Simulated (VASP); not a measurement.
Na2ICl:

```
CELL_PARAMETERS angstrom
2.14136 1.23631 6.97776
-2.14136 1.23631 6.97776
0.00000 -2.47263 6.97776
ATOMIC_POSITIONS crystal
Cl 0.00000 0.00000 0.00000
I 0.50000 0.50000 0.50000
Na 0.26032 0.26032 0.26032
Na 0.73968 0.73968 0.73968
```

Base run:

```yaml
Program: VASP 6.6.1
Functional: PBE
Potentials_or_basis: VASP PAW PBE potentials, release 64 (Cl, I, Na_pv)
Cutoff: 500 eV
k_mesh: 6 × 6 × 6
Occupations: methfessel-paxton, width 0.5 eV
Spin: no spin polarisation
```

Its results: band gap on the k mesh 3.20 eV; pressure 0.7 GPa; largest force 0.003 eV/Å.

Problem. The run is repeated on the same cell with these changes: occupations from methfessel-paxton, width 0.5 eV to gaussian, width 0.01 eV; dispersion from none to D4. What comes out?

Solution. Band gap on the k mesh 3.19 eV; pressure -0.1 GPa; largest force 0.007 eV/Å.

Caveats: spin-orbit coupling is left out, which moves the levels of the heavy elements.

A k mesh can miss the band edges.

Wall-clock times with 4 atoms in the input: PBE+D4 single point, 1.7 min; PBE single point, 1.7 min. They ran on one MPI rank of Intel Xeon 6975P-C (Granite Rapids). Launch command: `mpirun -np 1 vasp_std > vasp.out`. Each time covers all that its run computed. The hosts were shared, so the times are rough.
